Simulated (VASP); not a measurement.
Input of a VASP 6.6.1 run:

File INCAR:

```
SYSTEM = CdTe
PREC = Accurate
ENCUT = 600
EDIFF = 1E-6
ISMEAR = -1
SIGMA = 0.02
LREAL = .FALSE.
LASPH = .TRUE.
NELM = 100
ALGO = Normal
ISIF = 3
LWAVE = .FALSE.
LCHARG = .FALSE.
IBRION = 2
NSW = 80
EDIFFG = -0.005
```

The input KPOINTS:

```
regular mesh
0
G
  6 6 4
  0 0 0
```

File POSCAR:

```
CdTe
1.0
    4.9396267885      0.0000000000      0.0000000000
   -2.4698133942      4.2778422840      0.0000000000
    0.0000000000      0.0000000000      6.6200830321
Cd Te
2 2
Direct
    0.3333333333      0.6666666667      0.2500000000
    0.6666666667      0.3333333333      0.7500000000
    0.6666666667      0.3333333333      0.2500000000
    0.3333333333      0.6666666667      0.7500000000
```

Potentials or basis: VASP PAW LDA potentials, release 64 (Cd, Te).

Command:

```bash
$ cat potpaw_LDA.64/Cd/POTCAR potpaw_LDA.64/Te/POTCAR > POTCAR
$ mpirun -np 1 vasp_std > vasp.out
```

Q: What does it give for the space group after relaxing (to 0.1 Å)?

A: P6_3/mmc (No. 194).

Q: What does it give for the relaxed cell?

A: a = 4.822 Å, b = 4.822 Å, c = 6.315 Å, α = 90.00°, β = 90.00°, γ = 120.00°.

Q: What does it give for the relaxed volume?

A: 31.79 Å³/atom.

Q: What does it give for the band gap on the k mesh?

A: Zero (bands 18 and 19 overlap by 0.31 eV).

Step by step:
| step | energy change (eV) | largest force (eV/Å) | pressure (GPa) | volume (Å³) |
| --- | --- | --- | --- | --- |
| 1 | 0.0000 | 0.0000 | -3.48 | 139.89 |
| 2 | -0.1281 | 0.0000 | 1.20 | 125.07 |
| 3 | -0.1399 | 0.0000 | -0.04 | 128.12 |
| 4 | -0.1444 | 0.0000 | -0.01 | 127.74 |
| 5 | -0.1476 | 0.0000 | 0.03 | 127.17 |
| 6 | -0.1478 | 0.0000 | 0.09 | 126.97 |
| 7 | -0.1478 | 0.0000 | 0.05 | 127.02 |
| 8 | -0.1478 | 0.0000 | 0.07 | 127.00 |
| 9 | -0.1478 | 0.0000 | -0.04 | 127.35 |
| 10 | -0.1478 | 0.0000 | -0.01 | 127.15 |

Caveat: semilocal functionals underestimate gaps, and a narrow one can read as zero; spin-orbit coupling is left out, which moves the levels of the heavy elements.

Run time: the LDA cell relaxation behind this (4 atoms in its input) took 11 min (wall time) on one MPI rank of Intel Xeon 8259CL. The host was shared with other jobs, which can slow a run.
